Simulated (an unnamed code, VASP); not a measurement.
One calculation of MnAl5, two programs

```xyz
12
Lattice="-4.4966 -0.0071 -0.0005 -0.0009 0.2776 -4.9368 -0.0005 -8.3997 0.4100" Properties=species:S:1:pos:R:3 pbc="T T T"
Mn   -1.8280   -4.0635   -2.2619
Mn   -0.4215    0.1377   -2.4701
Al   -2.6311   -7.5604   -0.9126
Al    0.3782   -3.3614   -1.1145
Al   -2.0016   -4.1968    0.2078
Al   -0.2470   -0.0063   -0.0029
Al   -1.8482   -6.3570   -3.2806
Al   -0.3924   -2.1572   -3.4807
Al    0.3810   -4.7652   -3.4095
Al   -2.6276   -0.5645   -3.6176
Al   -0.4020   -5.9685   -1.0415
Al   -1.8568   -1.7686   -1.2513
```

Change from the starting cell: cell x2, atoms moved at random (sigma 0.1 Å) and cell strained at random (1.5 %), then relaxed without symmetry.

Alike in both runs: functional PBE; k mesh 6 × 4 × 4; occupations gaussian, width 0.2 eV; no spin polarisation.

The unnamed code relaxed the structure, and its values are those at the end. VASP's run is a single point on that final structure, the one shown.

|  | VASP | unnamed code |
| --- | --- | --- |
| version | VASP 6.6.1 | unnamed code |
| potentials or method | VASP PAW PBE potentials, release 64 (Mn_pv, Al), cutoff 520 eV | scalar-relativistic, plane waves, PAW |
| valence electrons in the cell | 56 | 60 |

VASP gave:

```
gap on the k mesh at the Fermi level (eV) : none
pressure (GPa)                            : 0.0
```

Estimate the unnamed code's values.

gap on the k mesh at the Fermi level (eV): none; pressure (GPa): 0.1.

A gap of «none» marks a metal or a gap that the smearing closes. VASP's potentials hold 56 valence electrons a cell and the unnamed code's 60, so a difference there can come from the potentials and not from the codes.

How long it took:

- unnamed code: 6.8 min of wall time on 1 thread of an Intel Xeon at 2.7 GHz, started by `dft run input.yaml --threads 1 --pin off --max-ram 2560MiB --backend cpu --events-out ev --progress --plain --runs-dir out`.

Each time is that of a single run on a shared host, so it is rough. The unnamed code's time covers its whole relaxation, of 11 steps. The unnamed code was a development build.
